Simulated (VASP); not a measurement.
## AlP: elastic constants with LDA

AlP:

```
CELL_PARAMETERS angstrom
0.00000 2.57570 2.57570
2.57570 0.00000 2.57570
2.57570 2.57570 0.00000
ATOMIC_POSITIONS crystal
Al 0.00000 0.00000 0.00000
P 0.75000 0.75000 0.75000
```

```json
{
 "Program": "VASP 6.6.1",
 "Task": "elastic constants",
 "Functional": "LDA",
 "Potentials or basis": "VASP PAW LDA potentials, release 64 (Al, P)",
 "Cutoff": "500 eV",
 "k mesh": "8 × 8 × 8",
 "Occupations": "gaussian, width 0.01 eV",
 "Spin": "no spin polarisation",
 "Dipole correction": "no",
 "Ions in elastic constants": "relaxed",
 "Further INCAR settings": "ALGO = Normal; EDIFF = 1e-08; NBANDS = 11; IBRION = 6; POTIM = 0.015; NSW = 1; ISIF = 3"
}
```

```json
{
 "Elastic constants C11, C12, C44": "196, 149, 57 GPa",
 "Voigt bulk modulus": "165 GPa",
 "Highest phonon frequency at Γ, LO-TO splitting left out": "533 cm⁻¹"
}
```

Phonon frequencies in cm⁻¹ (negative: imaginary):
```tsv
q point	frequencies
(0.000, 0.000, 0.000)	0 0 0 533 533 533
```

Elastic tensor in Voigt notation (GPa, in the Cartesian axes of the cell as first typed):
```
196 149 149   0   0   0
149 196 149   0   0   0
149 149 196   0   0   0
  0   0   0  57   0   0
  0   0   0   0  57   0
  0   0   0   0   0  57
```

Clamped-ion elastic tensor (GPa):
```
196 149 149   0   0   0
149 196 149   0   0   0
149 149 196   0   0   0
  0   0   0 144   0   0
  0   0   0   0 144   0
  0   0   0   0   0 144
```

Wall time 5.6 min on 1 thread of Intel Xeon 6975P-C, with other jobs on the host, peak memory 0.21 GiB.

Note on the elastic constants: the cell is under a pressure of 20.1 GPa, the mean of the first three numbers on the first "in kB" line of OUTCAR. By convention, VASP's IBRION = 6 tables give the curvature of the energy in logarithmic strain, while the moduli and stability follow from the slopes of stress against strain. In a stressed cell the two differ by the pressure in the nine constants of the upper-left block (C11, C12, …, C33). So 20.1 GPa was added to those nine, and the others, such as C44, are unchanged. That makes C11 196 GPa in place of 176, and the Voigt bulk modulus 165 GPa in place of 145.

Caveat: the cell is under stress, which shifts elastic constants.
